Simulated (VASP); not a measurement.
# Ta16N15 (a cell with a defect) in VASP: single point with PBE

Aim: the single point of Ta16N15 (a cell with a defect) with PBE.

All numbers are computed with VASP 6.6.1; they aren't measurements. Logs are shortened: lines on timing, memory, paths and dates and some standing lists are left out, and cuts for length are marked.

### Step 1. The cell of the first run

The cell holds a defect, 31 atoms: a = 7.651 Å, b = 7.651 Å, c = 7.651 Å, α = 109.47°, β = 109.47°, γ = 109.47°.

### Step 2. Single point, PBE (atoms taken out, then relaxed in part)

Contents of INCAR:

```
ALGO = Normal ; EDIFF = 1E-6
ENCUT = 520 ; GGA = PE
ISIF = 2 ; ISMEAR = 0
LASPH = True ; LCHARG = False
LREAL = Auto ; LWAVE = False
NBANDS = 146 ; NELM = 60
PREC = Accurate ; SIGMA = 0.1
```

Contents of KPOINTS:

```
Automatic mesh
0
Gamma
  4 4 4
  0.5 0.5 0.5
```

Contents of POSCAR:

```
Ta16N15
1.0
   -4.4172695543     -4.4172695543      4.4172695543
    4.4172695543     -4.4172695543     -4.4172695543
    4.4172695543      4.4172695543      4.4172695543
Ta N
16 15
Direct
    0.2500000000      0.7683568149      0.5183568149
    0.0183568149      0.7683568149      0.7500000000
    0.5000000000      0.5000000000      0.5000000000
    0.2500000000      0.5000000000      0.7500000000
    0.0000000000      0.5000000000      0.0000000000
    0.7500000000      0.7500000000      0.0000000000
    0.5000000000      0.7500000000      0.2500000000
    0.0183568149      0.0000000000      0.5183568149
    0.7500000000      0.2500000000      0.5000000000
    0.4816431851      0.2316431851      0.7500000000
    0.2500000000      0.2316431851     -0.0183568149
    0.0000000000      0.2500000000      0.2500000000
    0.7500000000      0.5000000000      0.2500000000
    0.7500000000      0.0000000000      0.7500000000
    0.4816431851      0.0000000000     -0.0183568149
    0.2500000000      0.0000000000      0.2500000000
    0.0007369157      0.0000000000     -0.0007369157
    0.4992630843      0.7507369157      0.7500000000
    0.2500000000      0.7507369157     -0.0007369157
    0.0007369157      0.7507369157      0.2514738314
    0.7500000000      0.0000000000      0.2500000000
    0.4992630843      0.0000000000      0.5007369157
    0.0007369157      0.2492630843      0.7500000000
    0.7500000000      0.5000000000      0.7500000000
    0.4992630843      0.4985261686     -0.0007369157
    0.2500000000      0.5000000000      0.2500000000
    0.0007369157      0.5014738314      0.5007369157
    0.7514738314      0.7507369157      0.5007369157
    0.7485261686      0.2492630843     -0.0007369157
    0.4992630843      0.2492630843      0.2485261686
    0.2500000000      0.2492630843      0.5007369157
```

Potentials or basis: VASP PAW PBE potentials, release 64 (Ta_pv, N).

On the command line:

```bash
cat potpaw_PBE.64/Ta_pv/POTCAR potpaw_PBE.64/N/POTCAR > POTCAR
mpirun -np 1 vasp_std > vasp.out
```

OUTCAR:

```text
EDIFF = 1E-6
   ENCUT = 520
   GGA = PE
   ISIF = 2
   ISMEAR = 0
   LASPH = True
   LREAL = Auto
   NELM = 60
   PREC = Accurate

 ion  position               nearest neighbor table
   1  0.250  0.768  0.518-  18 2.21  22 2.21  20 2.21  27 2.21  26 2.37   8 2.89  10 2.89  15 2.89
                             2 2.89  16 3.13  14 3.13   4 3.13  13 3.13  12 3.24   7 3.24   3 3.24
   2  0.018  0.768  0.750-  17 2.21  19 2.21  27 2.21  28 2.21  24 2.37   8 2.89  11 2.89  15 2.89
                             1 2.89  16 3.13  14 3.13   4 3.13  13 3.13   6 3.24   5 3.24   9 3.24
   3  0.500  0.500  0.500-  24 2.21  26 2.21  28 2.22  30 2.22  18 2.22  31 2.22   6 3.12   7 3.12
                             9 3.12  13 3.12   4 3.12  14 3.12  16 3.12  12 3.12  10 3.24  11 3.24
   4  0.250  0.500  0.750-  25 2.21  27 2.21  23 2.21  18 2.21  19 2.21  31 2.21   3 3.12   5 3.12
                             7 3.12  12 3.12   6 3.12   9 3.12  11 3.13  15 3.13   1 3.13   2 3.13
   5  0.000  0.500  0.000-  24 2.21  26 2.21  20 2.22  29 2.22  23 2.22  19 2.22  12 3.12  13 3.12
                             4 3.12   6 3.12   9 3.12  16 3.12   7 3.12  14 3.12   2 3.24  11 3.24
   6  0.750  0.750  0.000-  21 2.21  24 2.21  20 2.22  25 2.22  17 2.22  18 2.22  13 3.12  14 3.12
                             5 3.12   7 3.12   3 3.12  16 3.12  12 3.12   4 3.12   2 3.24  15 3.24
   7  0.500  0.750  0.250-  21 2.21  26 2.21  25 2.22  28 2.22  22 2.22  19 2.22   6 3.12  13 3.12
                            14 3.12  16 3.12   3 3.12   4 3.12   9 3.12   5 3.12   1 3.24   8 3.24
   8  0.018  0.000  0.518-  23 2.21  31 2.21  20 2.21  28 2.21  21 2.37   2 2.89  10 2.89  11 2.89
                             1 2.89  16 3.13   4 3.13  14 3.13  13 3.13  12 3.24   7 3.24   9 3.24
   9  0.750  0.250  0.500-  21 2.21  24 2.21  27 2.22  30 2.22  23 2.22  22 2.22   5 3.12  12 3.12
[... 16 lines left out ...]
  18  0.499  0.751  0.750-   1 2.21  15 2.21  14 2.21   4 2.21   3 2.22   6 2.22
  19  0.250  0.751  0.999-   2 2.21  15 2.21   4 2.21  16 2.21   5 2.22   7 2.22
  20  0.001  0.751  0.251-   1 2.21   8 2.21  16 2.21  13 2.21   6 2.22   5 2.22
  21  0.750  0.000  0.250-   6 2.21   7 2.21   9 2.21  12 2.21   8 2.37  15 2.37
  22  0.499  0.000  0.501-   1 2.21  10 2.21  14 2.21  16 2.21   9 2.22   7 2.22
  23  0.001  0.249  0.750-   8 2.21  11 2.21   4 2.21  14 2.21   5 2.22   9 2.22
  24  0.750  0.500  0.750-   3 2.21   5 2.21   6 2.21   9 2.21   2 2.37  10 2.37
  25  0.499  0.499  0.999-  10 2.21  11 2.21   4 2.21  13 2.21   7 2.22   6 2.22
  26  0.250  0.500  0.250-   3 2.21   5 2.21   7 2.21  12 2.21  11 2.37   1 2.37
  27  0.001  0.501  0.501-   2 2.21   1 2.21   4 2.21  13 2.21  12 2.22   9 2.22
  28  0.751  0.751  0.501-   2 2.21   8 2.21  14 2.21  13 2.21   7 2.22   3 2.22
  29  0.749  0.249  0.999-  10 2.21  15 2.21  14 2.21  13 2.21  12 2.22   5 2.22
  30  0.499  0.249  0.249-  11 2.21  15 2.21  16 2.21  13 2.21   3 2.22   9 2.22
  31  0.250  0.249  0.501-   8 2.21  10 2.21   4 2.21  16 2.21  12 2.22   3 2.22

  LATTYP: Found a body centered cubic cell.
 ALAT       =     8.8345391086

  Lattice vectors:

 A1 = (  -4.4172695543,  -4.4172695543,   4.4172695543)
 A2 = (   4.4172695543,  -4.4172695543,  -4.4172695543)
 A3 = (   4.4172695543,   4.4172695543,   4.4172695543)

Analysis of symmetry for initial positions (statically):
=====================================================================
 Subroutine PRICEL returns:
 Original cell was already a primitive cell.

 Routine SETGRP: Setting up the symmetry group for a
 body centered cubic supercell.

 Subroutine GETGRP returns: Found 48 space group operations
 (whereof  4 operations were pure point group operations)
 out of a pool of 48 trial point group operations.

The static configuration has the point symmetry C_2v.
 The point group associated with its full space group is O_h .

Analysis of symmetry for dynamics (positions and initial velocities):
=====================================================================
 Subroutine PRICEL returns:
 Original cell was already a primitive cell.

 Routine SETGRP: Setting up the symmetry group for a
 body centered cubic supercell.

 Subroutine GETGRP returns: Found 48 space group operations
 (whereof  4 operations were pure point group operations)
 out of a pool of 48 trial point group operations.

The dynamic configuration has the point symmetry C_2v.
 The point group associated with its full space group is O_h .

 Subroutine INISYM returns: Found 48 space group operations
 (whereof  4 operations are pure point group operations),
 and found     1 'primitive' translations

----------------------------------------------------------------------------------------

                                     Primitive cell

  volume of cell :     344.7638

  direct lattice vectors                    reciprocal lattice vectors
    -4.417269554 -4.417269554  4.417269554     0.000000000 -0.113192096  0.113192096
     4.417269554 -4.417269554 -4.417269554     0.113192096 -0.113192096  0.000000000
     4.417269554  4.417269554  4.417269554     0.113192096  0.000000000  0.113192096

  length of vectors
     7.650935299  7.650935299  7.650935299     0.160077797  0.160077797  0.160077797

  position of ions in fractional coordinates (direct lattice)
     0.250000000  0.768356815  0.518356815
     0.018356815  0.768356815  0.750000000
     0.500000000  0.500000000  0.500000000
     0.250000000  0.500000000  0.750000000
     0.000000000  0.500000000  0.000000000
     0.750000000  0.750000000  0.000000000
[... 23 lines left out ...]
     0.499263084  0.249263084  0.248526169
     0.250000000  0.249263084  0.500736916

  ion indices of the primitive-cell ions
   primitive index   ion index
                 1           1
                 2           2
                 3           3
                 4           4
                 5           5
                 6           6
[... 23 lines left out ...]
                30          30
                31          31

----------------------------------------------------------------------------------------

 KPOINTS: Automatic mesh

Automatic generation of k-mesh.
 Grid dimensions read from file:
 generate k-points for:    4    4    4

 Generating k-lattice:

  Cartesian coordinates                     Fractional coordinates (reciprocal lattice)
     0.000000000 -0.028298024  0.028298024     0.250000000  0.000000000  0.000000000
     0.028298024 -0.028298024  0.000000000     0.000000000  0.250000000  0.000000000
     0.028298024  0.000000000  0.028298024     0.000000000  0.000000000  0.250000000

  Length of vectors
     0.040019449  0.040019449  0.040019449

  Shift w.r.t. Gamma in fractional coordinates (k-lattice)
     0.500000000  0.500000000  0.500000000

 Subroutine IBZKPT returns following result:
 ===========================================

 Found      6 irreducible k-points:

 Following reciprocal coordinates:
            Coordinates               Weight
  0.125000  0.125000  0.125000      8.000000
  0.375000  0.125000  0.125000     12.000000
 -0.125000  0.125000  0.125000      6.000000
 -0.375000  0.375000  0.125000     24.000000
 -0.375000 -0.375000  0.125000      8.000000
 -0.375000  0.375000  0.375000      6.000000
   k-points           NKPTS =      6   k-points in BZ     NKDIM =      6   number of bands    NBANDS=    146
   number of dos      NEDOS =    301   number of ions     NIONS =     31
   total plane-waves  NPLWV = 216000
   dimension x,y,z NGX =    60 NGY =   60 NGZ =   60
   dimension x,y,z NGXF=   120 NGYF=  120 NGZF=  120
   ions per type =              16  15
   NGX,Y,Z   is equivalent  to a cutoff of  13.04, 13.04, 13.04 a.u.
   NGXF,Y,Z  is equivalent  to a cutoff of  26.07, 26.07, 26.07 a.u.
 SYSTEM =  unknown system
   PREC   = accura    normal or accurate (medium, high low for compatibility)
   ISTART =      0    job   : 0-new  1-cont  2-samecut
   ICHARG =      2    charge: 1-file 2-atom 10-const
   ISPIN  =      1    spin polarized calculation?
   LNONCOLLINEAR =      F non collinear calculations
   LSORBIT =      F    spin-orbit coupling
   LASPH  =      T    aspherical Exc in radial PAW
   ENCUT  =  520.0 eV  38.22 Ry    6.18 a.u.  14.23 14.23 14.23*2*pi/ulx,y,z
   NELM   =     60;   NELMIN=  2; NELMDL= -5     # of ELM steps
   EDIFF  = 0.1E-05   stopping-criterion for ELM
   LREAL  =      T    real-space projection
   EDIFFG = 0.1E-04   stopping-criterion for IOM
   NSW    =      0    number of steps for IOM
   IBRION =     -1    ionic relax: 0-MD 1-quasi-New 2-CG
   NFREE  =      0    steps in history (QN), initial steepest desc. (CG)
   ISIF   =      2    stress and relaxation
   ISYM   =      2    0-nonsym 1-usesym 2-fastsym
   POTIM  = 0.5000    time-step for ionic-motion
   TEBEG  =    0.0;   TEEND  =   0.0 temperature during run
   PSTRESS=    0.0 pullay stress
   NELECT =     251.0000    total number of electrons
   NUPDOWN=      -1.0000    fix difference up-down
   EMIN   =  10.00;   EMAX   =-10.00  energy-range for DOS
   EFERMI =   0.00;   METHOD = LEGACY
   ISMEAR =     0;   SIGMA  =   0.10  broadening in eV -4-tet -1-fermi 0-gaus
   EFERMI_NEDOS =   21; number of points for ismear=-14 and -15
   IALGO  =     38    algorithm
   IMIX   =      4    mixing-type and parameters
     AMIX     =   0.40;   BMIX     =  1.00
     AMIX_MAG =   1.60;   BMIX_MAG =  1.00
  volume/ion in A,a.u.               =      11.12        75.05
  Fermi-wavevector in a.u.,A,eV,Ry     =   1.472738  2.783071 29.510456  2.168957
  Thomas-Fermi vector in A             =   2.587716
   LORBIT       =      0    0 simple, 1 ext, 2 COOP (PROOUT), +10 PAW based schemes
   GGA     = PE    functional components
   LHFCALC =     F    Hartree Fock is set to
   AEXX    =    0.0000 exact exchange contribution
   IVDW    =     0    specifies the selected vdW correction
   LEPSILON=     F    determine dielectric tensor
   LRPA    =     F    only Hartree local field effects (RPA)
 non-spin polarized calculation
 Gauss-broadening in eV      SIGMA  =   0.10
  energy-cutoff  :      520.00
  volume of cell :      344.76
 maximum number of plane-waves:      9294
 NGX is ok and might be reduce to    60

 number of electron     250.9999968 magnetization

 Free energy of the ion-electron system (eV)
  ---------------------------------------------------
  ext. energy  EPLUGINS =         0.00000000
  ---------------------------------------------------
  free energy    TOTEN  =      -340.90089165 eV

  energy without entropy =     -340.83130514  energy(sigma->0) =     -340.86609839

 E-fermi :   8.9866     XC(G=0): -13.2607

 val. band max:        8.9694836607   @ k =   0.1250   0.1250   0.1250
 cond. band min:       8.9880905517   @ k =  -0.3750   0.3750   0.1250
 fundamental gap:      0.0186068910
 Fermi energy:         8.9865773405

 k-point     1 :       0.1250    0.1250    0.1250
  band No.  band energies     occupation
      1     -27.4355      2.00000
      2     -27.4355      2.00000
      3     -27.4099      2.00000
      4     -27.4099      2.00000
      5     -27.4018      2.00000
      6     -27.3679      2.00000
[... 829 lines left out ...]
    136      10.3963      0.00000
    137      10.4314      0.00000
 [bands above 137 left out]

------------------------ aborting loop because EDIFF is reached ----------------------------------------

  FORCE on cell =-STRESS in cart. coord.  units (eV):
  Direction    XX          YY          ZZ          XY          YZ          ZX
  --------------------------------------------------------------------------------------
  -------------------------------------------------------------------------------------
  Total       -2.4396411     -2.4396411     -2.4396411      0.0000000     -0.0000000      0.0000000
  in kB      -11.3374354    -11.3374354    -11.3374354      0.0000000     -0.0000000      0.0000000
  external PRESSURE =     -11.3374354 kB  Pullay stress =       0.0000000 kB

 VOLUME and BASIS-vectors are now :
 -----------------------------------------------------------------------------
  energy-cutoff  :      520.00
  volume of cell :      344.76
      direct lattice vectors                 reciprocal lattice vectors
    -4.417269554 -4.417269554  4.417269554     0.000000000 -0.113192096  0.113192096
     4.417269554 -4.417269554 -4.417269554     0.113192096 -0.113192096  0.000000000
     4.417269554  4.417269554  4.417269554     0.113192096  0.000000000  0.113192096

 POSITION                                       TOTAL-FORCE (eV/Angst)
 -----------------------------------------------------------------------------------
      4.57944     -2.20863      0.00000         0.028788     -0.000000     -0.000000
      6.62590     -0.16217      0.00000        -0.000000     -0.028788     -0.000000
      2.20863     -2.20863      2.20863        -0.000000     -0.000000     -0.000000
      4.41727      0.00000      2.20863        -0.000000     -0.000000     -0.000000
      2.20863     -2.20863     -2.20863        -0.000000     -0.000000     -0.000000
      0.00000     -6.62590      0.00000        -0.000000     -0.000000     -0.000000
[... 23 lines left out ...]
     -0.00651     -2.20863      2.20212         0.011562     -0.000000      0.011562
      2.20863      0.00651      2.21515        -0.000000     -0.011562     -0.011562
 -----------------------------------------------------------------------------------
    total drift:                               -0.000000     -0.000000     -0.000000

  FREE ENERGIE OF THE ION-ELECTRON SYSTEM (eV)
  ---------------------------------------------------
  free  energy   TOTEN  =      -340.9008916452 eV

  energy  without entropy=     -340.8313051409  energy(sigma->0) =     -340.86609839
```

It took 18 min on 1 thread of Intel Xeon Platinum 8259CL at 2.50GHz (Skylake/Cascade Lake), shared host; peak memory 0.6 GiB.

What came out:

```
Free energy            : -340.9009 eV
Pressure               : -1.1 GPa
Largest force          : 0.029 eV/Å
Band gap on the k mesh : zero (an odd number of electrons rules out a gap without spin polarisation)
```

Forces in eV/Å, atoms in the order of the input:
```
Ta   0.029  0.000  0.000
Ta   0.000 -0.029  0.000
Ta   0.000  0.000  0.000
Ta   0.000  0.000  0.000
Ta   0.000  0.000  0.000
Ta   0.000  0.000  0.000
Ta   0.000  0.000  0.000
Ta   0.000  0.000  0.029
Ta   0.000  0.000  0.000
Ta   0.000  0.029  0.000
Ta  -0.029  0.000  0.000
Ta   0.000  0.000  0.000
Ta   0.000  0.000  0.000
Ta   0.000  0.000  0.000
Ta   0.000  0.000 -0.029
Ta   0.000  0.000  0.000
N    0.012  0.012  0.000
N   -0.012  0.000  0.012
N    0.000  0.012  0.012
N   -0.012  0.000 -0.012
N    0.000  0.000  0.000
N   -0.012 -0.012  0.000
N    0.012  0.000 -0.012
N    0.000  0.000  0.000
N    0.012 -0.012  0.000
N    0.000  0.000  0.000
N   -0.012  0.012  0.000
N    0.000  0.012 -0.012
N    0.000 -0.012  0.012
N    0.012  0.000  0.012
N    0.000 -0.012 -0.012
```

Levels at points of the mesh, in eV from the Fermi level:
```tsv
k point	band 122	band 123	band 124	band 125	band 126	band 127
(0.12, 0.12, 0.12)	-0.71	-0.59	-0.59	-0.12	-0.12	-0.02
```

Caveat: the cell differs from its parent crystal (atoms taken out, then relaxed in part); spin-orbit coupling is left out, which moves the levels of the heavy elements; an odd number of electrons without spin polarisation forces a metal; a magnetic or distorted state may lie lower.
